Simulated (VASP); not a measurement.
Set up this calculation in VASP 6.6.1, as the native input.

* Task: single point
* Functional: PBE
* Dispersion: D3(BJ)
* Potentials or basis: VASP PAW PBE potentials, release 64 (Ta_pv, N)
* Cutoff: 520 eV
* k mesh: 12 × 12 × 1
* Occupations: gaussian, width 0.1 eV
* Spin: no spin polarisation
* Dipole correction: yes
* Further INCAR settings: ALGO = Normal; EDIFF = 1e-06; NBANDS = 36; NELMDL = -8

The structure of Ta2N lies in POSCAR:

```
Ta2N
1.0
    3.0708588097      0.0000000000      0.0000000000
   -1.5354294049      2.6594417407      0.0000000000
    0.0000000000      0.0000000000     22.2140388663
Ta N
4 2
Direct
    0.3333333333      0.6666666667      0.3133929281
    0.6666666667      0.3333333333      0.2025745983
    0.8333333333      1.0000000000      0.5345328167
    0.5000000000      1.3333333333      0.4223617070
    0.0000000000      0.0000000000      0.2575371132
    1.1666666667      1.6666666667      0.4796235452
```

This cell differs from its parent crystal: layers slid over each other, then relaxed in part.

The input as run:

INCAR

```
PREC = Accurate
ENCUT = 520
EDIFF = 1E-6
ISMEAR = 0
SIGMA = 0.1
LREAL = F
LASPH = T
NELM = 120
ALGO = Normal
ISIF = 2
LWAVE = F
LCHARG = F
LDIPOL = T
IDIPOL = 3
DIPOL = 0.5 0.5 0.368
GGA = PE
IVDW = 12
NBANDS = 36
GGA_COMPAT = F
NELMDL = -8
```

KPOINTS

```
Automatic mesh
0
Gamma
  12 12 1
```

Potentials or basis: VASP PAW PBE potentials, release 64 (Ta_pv, N).

Launch:

```bash
$ cat potpaw_PBE.64/Ta_pv/POTCAR potpaw_PBE.64/N/POTCAR > POTCAR
$ mpirun -np 1 vasp_std > vasp.out
```

It gave:

| Item | Value |
| --- | --- |
| Largest force | 0.705 eV/Å |
| Band gap on the k mesh | zero (bands 27 and 28 overlap by 0.93 eV) |
| Dispersion energy per atom | -0.396 eV |

Caveat: the cell differs from its parent crystal (layers slid over each other, then relaxed in part); spin-orbit coupling is left out, which moves the levels of the heavy elements.

Run time: 21 min on 1 thread of Oxide Virtual Turin-like Processor, on a shared host, peak memory 0.53 GiB.
